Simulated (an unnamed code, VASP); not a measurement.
Two plane-wave programs on SnO

```
Sn O
1.0
     3.83895    0.00000    0.00000
     0.00000    3.83895    0.00000
     0.00000    0.00000    4.91928
Sn O
2 2
Direct
  0.50000 0.00000 0.76463
  0.00000 0.50000 0.23537
  0.00000 0.00000 0.00000
  0.50000 0.50000 0.00000
```

Alike in both runs: task single point; functional revPBE; k mesh 7 × 7 × 6; occupations fermi-dirac, width 0.05 eV; no spin polarisation.

|  | VASP | unnamed code |
| --- | --- | --- |
| version | VASP 6.6.1 | unnamed code |
| potentials or method | VASP PAW PBE potentials, release 64 (Sn_d, O_h) | unnamed-code PAW |
| plane-wave cutoff (eV) | 1340 | 420 |
| valence electrons in the cell | 40 | 40 |

The unnamed code gave:

* gap on the k mesh at the Fermi level (eV): 0.44
* least direct gap on the mesh (eV): 2.06
* pressure (GPa): 3.5
* traceless stress, the component that is largest in VASP (GPa): -0.53
* rms of the force components (eV/Å): 0.094

Question: What did VASP give for the same quantities?

Answer: gap on the k mesh at the Fermi level (eV): 0.45; least direct gap on the mesh (eV): 2.03; pressure (GPa): 3.7; traceless stress, the component that is largest in VASP (GPa): -0.49; rms of the force components (eV/Å): 0.124.

VASP's potentials were made for PBE, not for revPBE. Atom by atom the forces differ by 0.030 eV/Å (rms over components).

Noted on the unnamed code's run: odd divisions of the mesh miss points on the zone boundary, where band edges often lie, so the gap on the mesh can be too wide.

Cost of the runs:

- unnamed code: 5.4 s of wall time on 2 threads of an Intel Xeon at 2.5 GHz (Skylake/Cascade Lake), started by `dft run input.yaml --threads 2 --pin off --max-ram 5120MiB --backend cpu --events-out ev --progress --plain --runs-dir out`.

Each time is that of a single run on a host shared with other jobs, which can slow it. A time includes anything else that the run computed. The unnamed code was a development build. These times show the scale of the cost.
